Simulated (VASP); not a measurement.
# Ta2H (P4/mmm) in VASP: density of states with PBE

Aim: the density of states of Ta2H with PBE.

Everything below comes from runs of VASP 6.6.1. Logs are shortened: lines on timing, memory, paths and dates and some standing lists are left out, and cuts for length are marked.

## Step 1: The cell of the first run

It takes space group P4/mmm (No. 123, tetragonal). The conventional cell has a = 2.761 Å, b = 2.761 Å, c = 5.515 Å, α = 90.00°, β = 90.00°, γ = 90.00°. Within 3.2 Å of Ta (site symmetry 4mm) lie 4 H at 2.39 Å and 6 Ta at 2.75 to 2.77 Å. H (site symmetry 4/mmm) has 8 Ta at 2.39 Å and 4 H at 2.76 Å within 3.2 Å.

## Step 2: Density of states, PBE

File POSCAR:

```
Ta2H
1.0
    2.7608097085      0.0000000000      0.0000000000
    0.0000000000      2.7608097085      0.0000000000
    0.0000000000      0.0000000000      5.5153076883
Ta H
2 1
Direct
    0.5000000000      0.5000000000      0.2507638902
    0.5000000000      0.5000000000      0.7492361098
    0.0000000000      0.0000000000      0.0000000000
```

File INCAR.step1:

```
SYSTEM = Ta2H
ALGO = Normal
EDIFF = 1E-6
ENCUT = 520
GGA = PE
ISIF = 2
ISMEAR = 0
LASPH = .True.
LCHARG = .True.
LMAXMIX = 4
LREAL = .False.
LWAVE = .False.
NBANDS = 18
NELM = 100
PREC = Accurate
SIGMA = 0.1
```

File KPOINTS.step1:

```
k-points
0
Gamma
  16 16 8
  0 0 0
```

File INCAR.step2:

```
SYSTEM = Ta2H
ALGO = Normal
EDIFF = 1E-6
ENCUT = 520
GGA = PE
ICHARG = 11
ISIF = 2
ISMEAR = -5
LASPH = .True.
LCHARG = .False.
LMAXMIX = 4
LORBIT = 11
LREAL = .False.
LWAVE = .False.
NBANDS = 18
NEDOS = 1001
NELM = 100
PREC = Accurate
SIGMA = 0.1
```

File KPOINTS.step2:

```
k-points
0
Gamma
  24 24 12
  0 0 0
```

Potentials or basis: VASP PAW PBE potentials, release 64 (Ta_pv, H).

Started as:

```
cat potpaw_PBE.64/Ta_pv/POTCAR potpaw_PBE.64/H/POTCAR > POTCAR
cp INCAR.step1 INCAR
cp KPOINTS.step1 KPOINTS
mpirun -np 1 vasp_std > vasp.out
cp INCAR.step2 INCAR
cp KPOINTS.step2 KPOINTS
mpirun -np 1 vasp_std > vasp.out
```

OUTCAR:

```text
SYSTEM = Ta2H
   EDIFF = 1E-6
   ENCUT = 520
   GGA = PE
   ICHARG = 11
   ISIF = 2
   ISMEAR = -5
   LASPH = .True.
   LORBIT = 11
   LREAL = .False.
   NELM = 100
   PREC = Accurate

 ion  position               nearest neighbor table
   1  0.500  0.500  0.251-   2 2.75   2 2.77
   2  0.500  0.500  0.749-   1 2.75   1 2.77
   3  0.000  0.000  0.000-

  LATTYP: Found a simple tetragonal cell.
 ALAT       =     2.7608097085
 C/A-ratio  =     1.9977138125

  Lattice vectors:

 A1 = (   2.7608097085,   0.0000000000,   0.0000000000)
 A2 = (   0.0000000000,   2.7608097085,   0.0000000000)
 A3 = (   0.0000000000,   0.0000000000,   5.5153076883)

Analysis of symmetry for initial positions (statically):
=====================================================================
 Subroutine PRICEL returns:
 Original cell was already a primitive cell.

 Routine SETGRP: Setting up the symmetry group for a
 simple tetragonal supercell.

 Subroutine GETGRP returns: Found 16 space group operations
 (whereof 16 operations were pure point group operations)
 out of a pool of 16 trial point group operations.

The static configuration has the point symmetry D_4h.

Analysis of symmetry for dynamics (positions and initial velocities):
=====================================================================
 Subroutine PRICEL returns:
 Original cell was already a primitive cell.

 Routine SETGRP: Setting up the symmetry group for a
 simple tetragonal supercell.

 Subroutine GETGRP returns: Found 16 space group operations
 (whereof 16 operations were pure point group operations)
 out of a pool of 16 trial point group operations.

The dynamic configuration has the point symmetry D_4h.

 Subroutine INISYM returns: Found 16 space group operations
 (whereof 16 operations are pure point group operations),
 and found     1 'primitive' translations

----------------------------------------------------------------------------------------

                                     Primitive cell

  volume of cell :      42.0381

  direct lattice vectors                    reciprocal lattice vectors
     2.760809709  0.000000000  0.000000000     0.362212577  0.000000000  0.000000000
     0.000000000  2.760809709  0.000000000     0.000000000  0.362212577  0.000000000
     0.000000000  0.000000000  5.515307688     0.000000000  0.000000000  0.181313547

  length of vectors
     2.760809709  2.760809709  5.515307688     0.362212577  0.362212577  0.181313547

  position of ions in fractional coordinates (direct lattice)
     0.500000000  0.500000000  0.250763890
     0.500000000  0.500000000  0.749236110
     0.000000000  0.000000000  0.000000000

  ion indices of the primitive-cell ions
   primitive index   ion index
                 1           1
                 2           2
                 3           3

----------------------------------------------------------------------------------------

 KPOINTS: k-points

Automatic generation of k-mesh.
 Grid dimensions read from file:
 generate k-points for:   24   24   12

 Generating k-lattice:

  Cartesian coordinates                     Fractional coordinates (reciprocal lattice)
     0.015092191  0.000000000  0.000000000     0.041666667  0.000000000  0.000000000
     0.000000000  0.015092191  0.000000000     0.000000000  0.041666667  0.000000000
     0.000000000  0.000000000  0.015109462     0.000000000  0.000000000  0.083333333

  Length of vectors
     0.015092191  0.015092191  0.015109462

  Shift w.r.t. Gamma in fractional coordinates (k-lattice)
     0.000000000  0.000000000  0.000000000

 TETIRR: Found  10368 inequivalent tetrahedra from    41472

 Subroutine IBZKPT returns following result:
 ===========================================

 Found    637 irreducible k-points:

 Following reciprocal coordinates:
            Coordinates               Weight
  0.000000  0.000000  0.000000      1.000000
  0.041667  0.000000  0.000000      4.000000
  0.083333  0.000000  0.000000      4.000000
  0.125000  0.000000  0.000000      4.000000
  0.166667  0.000000  0.000000      4.000000
  0.208333  0.000000  0.000000      4.000000
[... 16 lines left out ...]
  0.416667  0.041667  0.000000      8.000000
  0.458333  0.041667  0.000000      8.000000
 [... further k-points ...]
   k-points           NKPTS =    637   k-points in BZ     NKDIM =    637   number of bands    NBANDS=     18
   number of dos      NEDOS =   1001   number of ions     NIONS =      3
   total plane-waves  NPLWV =  24192
   dimension x,y,z NGX =    24 NGY =   24 NGZ =   42
   dimension x,y,z NGXF=    48 NGYF=   48 NGZF=   84
   ions per type =               2   1
   NGX,Y,Z   is equivalent  to a cutoff of  14.45, 14.45, 12.66 a.u.
   NGXF,Y,Z  is equivalent  to a cutoff of  28.90, 28.90, 25.32 a.u.
 SYSTEM =  Ta2H
   PREC   = accura    normal or accurate (medium, high low for compatibility)
   ISTART =      0    job   : 0-new  1-cont  2-samecut
   ICHARG =     11    charge: 1-file 2-atom 10-const
   ISPIN  =      1    spin polarized calculation?
   LNONCOLLINEAR =      F non collinear calculations
   LSORBIT =      F    spin-orbit coupling
   LASPH  =      T    aspherical Exc in radial PAW
   ENCUT  =  520.0 eV  38.22 Ry    6.18 a.u.   5.13  5.13 10.25*2*pi/ulx,y,z
   NELM   =    100;   NELMIN=  2; NELMDL=  0     # of ELM steps
   EDIFF  = 0.1E-05   stopping-criterion for ELM
   LREAL  =      F    real-space projection
   EDIFFG = 0.1E-04   stopping-criterion for IOM
   NSW    =      0    number of steps for IOM
   IBRION =     -1    ionic relax: 0-MD 1-quasi-New 2-CG
   NFREE  =      0    steps in history (QN), initial steepest desc. (CG)
   ISIF   =      2    stress and relaxation
   ISYM   =      2    0-nonsym 1-usesym 2-fastsym
   POTIM  = 0.5000    time-step for ionic-motion
   TEBEG  =    0.0;   TEEND  =   0.0 temperature during run
   PSTRESS=    0.0 pullay stress
   NELECT =      23.0000    total number of electrons
   NUPDOWN=      -1.0000    fix difference up-down
   EMIN   =  10.00;   EMAX   =-10.00  energy-range for DOS
   EFERMI =   0.00;   METHOD = LEGACY
   ISMEAR =    -5;   SIGMA  =   0.10  broadening in eV -4-tet -1-fermi 0-gaus
   EFERMI_NEDOS =   21; number of points for ismear=-14 and -15
   IALGO  =     38    algorithm
   IMIX   =      4    mixing-type and parameters
     AMIX     =   0.40;   BMIX     =  1.00
     AMIX_MAG =   1.60;   BMIX_MAG =  1.00
  volume/ion in A,a.u.               =      14.01        94.56
  Fermi-wavevector in a.u.,A,eV,Ry     =   1.338967  2.530281 24.392969  1.792833
  Thomas-Fermi vector in A             =   2.467396
   LORBIT       =     11    0 simple, 1 ext, 2 COOP (PROOUT), +10 PAW based schemes
   GGA     = PE    functional components
   LHFCALC =     F    Hartree Fock is set to
   AEXX    =    0.0000 exact exchange contribution
   IVDW    =     0    specifies the selected vdW correction
   LEPSILON=     F    determine dielectric tensor
   LRPA    =     F    only Hartree local field effects (RPA)
 non-spin polarized calculation
 Fermi weights with tetrahedron method with Bloechl corrections
  energy-cutoff  :      520.00
  volume of cell :       42.04
 maximum number of plane-waves:      1173
 NGX is ok and might be reduce to    24

 number of electron      23.0000001 magnetization

 Free energy of the ion-electron system (eV)
  ---------------------------------------------------
  ext. energy  EPLUGINS =         0.00000000
  ---------------------------------------------------
  free energy    TOTEN  =       -24.93963242 eV

  energy without entropy =      -24.93963242  energy(sigma->0) =      -24.93963242

 E-fermi :   5.2771     XC(G=0): -12.0304

 val. band max:        5.3189655672   @ k =   0.5000   0.1250   0.5000
 cond. band min:       5.1181977426   @ k =   0.5000   0.2083   0.3333
 fundamental gap:     -0.2007678246
 Fermi energy:         5.2770960964

 k-point     1 :       0.0000    0.0000    0.0000
  band No.  band energies     occupation
      1     -29.6885      2.00000
      2     -28.5751      2.00000
      3     -28.5751      2.00000
      4     -28.5515      2.00000
      5     -28.4716      2.00000
      6     -28.4716      2.00000
[... 10 lines left out ...]
     17      10.7999      0.00000
     18      11.1886      0.00000

 k-point     2 :       0.0417    0.0000    0.0000
  band No.  band energies     occupation
      1     -29.6859      2.00000
      2     -28.5959      2.00000
      3     -28.5734      2.00000
      4     -28.5498      2.00000
      5     -28.4912      2.00000
      6     -28.4700      2.00000
[... 10 lines left out ...]
     17      10.8062      0.00000
     18      11.1086      0.00000

 k-point     3 :       0.0833    0.0000    0.0000
  band No.  band energies     occupation
      1     -29.6780      2.00000
      2     -28.6564      2.00000
      3     -28.5683      2.00000
      4     -28.5490      2.00000
      5     -28.5441      2.00000
      6     -28.4652      2.00000
[... 10 lines left out ...]
     17      10.8189      0.00000
     18      10.8879      0.00000

 k-point     4 :       0.1250    0.0000    0.0000
  band No.  band energies     occupation
      1     -29.6655      2.00000
      2     -28.7517      2.00000
      3     -28.6384      2.00000
      4     -28.5602      2.00000
      5     -28.5366      2.00000
      6     -28.4575      2.00000
[... 375 lines left out ...]
      4     -28.5075      2.00000
      5     -28.4625      2.00000
      6     -28.4078      2.00000
[... 10 lines left out ...]
     17       9.1637      0.00000
     18      11.0657      0.00000

 k-point    23 :       0.4167    0.0417    0.0000
  band No.  band energies     occupation
      1     -29.6294      2.00000
      2     -29.5370      2.00000
      3     -29.4718      2.00000
      4     -28.4992      2.00000
      5     -28.4543      2.00000
      6     -28.4000      2.00000
[... 10 lines left out ...]
     17       9.4074      0.00000
     18      11.1006      0.00000

 k-point    24 :       0.4583    0.0417    0.0000
  band No.  band energies     occupation
      1     -29.6817      2.00000
      2     -29.5290      2.00000
      3     -29.5218      2.00000
      4     -28.4940      2.00000
      5     -28.4492      2.00000
      6     -28.3951      2.00000
[... 10 lines left out ...]
     17       9.5646      0.00000
     18      11.1227      0.00000

 [... further k-points ...]

------------------------ aborting loop because EDIFF is reached ----------------------------------------

  FORCE on cell =-STRESS in cart. coord.  units (eV):
  Direction    XX          YY          ZZ          XY          YZ          ZX
  --------------------------------------------------------------------------------------
  -------------------------------------------------------------------------------------
  Total        0.0940351      0.0940351      0.1080436      0.0000000      0.0000000      0.0000000
  in kB        3.5839158      3.5839158      4.1178156      0.0000000      0.0000000      0.0000000
  external PRESSURE =       3.7618824 kB  Pullay stress =       0.0000000 kB

 VOLUME and BASIS-vectors are now :
 -----------------------------------------------------------------------------
  energy-cutoff  :      520.00
  volume of cell :       42.04
      direct lattice vectors                 reciprocal lattice vectors
     2.760809709  0.000000000  0.000000000     0.362212577  0.000000000  0.000000000
     0.000000000  2.760809709  0.000000000     0.000000000  0.362212577  0.000000000
     0.000000000  0.000000000  5.515307688     0.000000000  0.000000000  0.181313547

 POSITION                                       TOTAL-FORCE (eV/Angst)
 -----------------------------------------------------------------------------------
      1.38040      1.38040      1.38304        -0.000000      0.000000      0.026964
      1.38040      1.38040      4.13227         0.000000     -0.000000     -0.026964
      0.00000      0.00000      0.00000         0.000000      0.000000      0.000000
 -----------------------------------------------------------------------------------
    total drift:                                0.000000     -0.000000      0.000000

  FREE ENERGIE OF THE ION-ELECTRON SYSTEM (eV)
  ---------------------------------------------------
  free  energy   TOTEN  =       -24.9396324225 eV

  energy  without entropy=      -24.9396324225  energy(sigma->0) =      -24.93963242

 total charge

# of ion       s       p       d       tot
------------------------------------------
    1        0.396   6.107   2.476   8.979
    2        0.396   6.107   2.476   8.979
    3        0.434   0.024   0.000   0.458
--------------------------------------------------
tot          1.226  12.238   4.952  18.416
```

Wall time 2.3 min (1 thread of Intel Xeon 6975P-C (Granite Rapids), shared host); peak memory 0.53 GiB.

Results:

```yaml
Valence_electrons_inside_the_program's_atomic_spheres: Ta 8.98; H 0.46
```

Levels at points of the mesh, in eV from the Fermi level:
```csv
k point,band 7,band 8,band 9,band 10,band 11,band 12,band 13,band 14,band 15,band 16
"(0.00, 0.00, 0.00)",-9.66,-4.53,-3.05,-3.03,-2.81,-2.05,1.72,1.72,5.50,5.52
"(0.50, 0.00, 0.00)",-6.97,-4.55,-2.33,-2.04,-1.91,1.69,1.72,2.59,2.59,3.91
"(0.50, 0.50, 0.00)",-6.50,-3.04,-3.04,-3.01,-1.90,0.92,2.61,2.61,3.90,3.90
"(0.00, 0.00, 0.50)",-9.00,-6.26,-2.60,-2.55,-2.07,-1.38,3.08,3.08,3.38,3.38
"(0.50, 0.00, 0.50)",-6.72,-3.21,-2.81,-2.78,-0.17,0.22,2.06,2.20,2.30,2.66
"(0.50, 0.50, 0.50)",-6.25,-3.86,-1.62,-1.62,-0.94,-0.94,1.36,1.62,2.25,8.16
```

Caveat: spin-orbit coupling is left out, which moves the levels of the heavy elements; tetrahedron occupations give inexact forces and stress in metals.
